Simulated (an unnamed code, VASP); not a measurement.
## InSb3: VASP beside the unnamed code

```
In Sb
1.0
     4.72824    0.00000    0.00000
     0.00000    4.72824    0.00000
     0.00000    0.00000    4.72824
In Sb
1 3
Direct
  0.97757 0.97757 0.00000
  0.50000 0.00000 0.50000
  0.00000 0.50000 0.50000
  0.50000 0.50000 0.00000
```

Change from the starting cell: all In atoms moved -0.150 Å, as atom 1 along Cartesian [1 1 0].

Alike in both runs: task single point; functional PBEsol; k mesh 10 × 10 × 10; occupations gaussian, width 0.15 eV; no spin polarisation.

|  | VASP | unnamed code |
| --- | --- | --- |
| version | VASP 6.6.1 | unnamed code |
| potentials or method | VASP PAW PBE potentials, release 64 (In_d, Sb) | scalar-relativistic, plane waves, PAW |
| plane-wave cutoff (eV) | 520 | 420 |
| valence electrons in the cell | 28 | 58 |

```csv
,VASP,unnamed code,unnamed code less VASP
gap on the k mesh at the Fermi level (eV),none,none,-
pressure (GPa),0.2,0.1,-0.01
"traceless stress, the component that is largest in VASP (GPa)",0.09,0.09,-0.002
rms of the force components (eV/Å),0.113,0.112,-0.0010
```

VASP's potentials were made for PBE, not for PBEsol. Atom by atom the forces differ by 0.001 eV/Å (rms over components). A gap of «none» marks a metal or a gap that the smearing closes. VASP's potentials hold 28 valence electrons a cell and the unnamed code's 58, so a difference there can come from the potentials and not from the codes.

Spin-orbit coupling is off throughout.

Cost of the runs:

|  | VASP | unnamed code |
| --- | --- | --- |
| wall time | not given | 103 s |
| run on | 1 core | 1 thread |
| processor | AMD EPYC 9R45 (Zen 5) | Intel Xeon at 2.5 GHz (Skylake/Cascade Lake) |
| launch command | `mpirun -np 1 vasp_std > vasp.out` | `dft run input.yaml --threads 1 --pin off --max-ram 2560MiB --backend cpu --events-out ev --progress --plain --runs-dir out` |

Each time is that of a single run on a shared host, so it is rough. A run may also have computed things that aren't shown. The unnamed code was a development build.
